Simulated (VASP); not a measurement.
## Bi2Se3: single point with PBE+D4

Crystal: Bi2Se3.

```
Bi Se
1.0
     2.07150    1.19598    9.54533
    -2.07150    1.19598    9.54533
     0.00000   -2.39196    9.54533
Bi Se
2 3
Direct
  0.40080 0.40080 0.40080
  0.59920 0.59920 0.59920
  0.00000 0.00000 0.00000
  0.21170 0.21170 0.21170
  0.78830 0.78830 0.78830
```

* Program: VASP 6.6.1
* Task: single point
* Functional: PBE
* Dispersion: D4
* Potentials or basis: VASP PAW PBE potentials, release 64 (Bi_d, Se)
* Cutoff: 500 eV
* k mesh: 5 × 5 × 5
* Occupations: gaussian, width 0.01 eV
* Spin: no spin polarisation
* Dipole correction: no
* Further INCAR settings: ALGO = Normal; EDIFF = 1e-06; NBANDS = 32

```yaml
Pressure: 0.1 GPa
Largest_force: 0.218 eV/Å
Band_gap_on_the_k_mesh: 0.22 eV
Dispersion_energy_per_atom: -0.439 eV
```

Forces in eV/Å, atoms in the order of the input:
```
Bi   0.000  0.000 -0.218
Bi   0.000  0.000  0.218
Se   0.000  0.000  0.000
Se   0.000  0.000 -0.190
Se   0.000  0.000  0.190
```

Levels at points of the mesh, in eV from the valence-band top:
```
           k point  band 22  band 23  band 24  band 25  band 26  band 27
(0.00, 0.00, 0.00)    -1.21    -1.21     0.00     0.22     1.40     1.40
```

Run time: 5.5 min on 1 thread of Intel(R) Xeon(R) Processor (Emerald Rapids), on a shared host, peak memory 0.71 GiB.

Caveat: spin-orbit coupling is left out, which moves the levels of the heavy elements. A k mesh can miss the band edges.
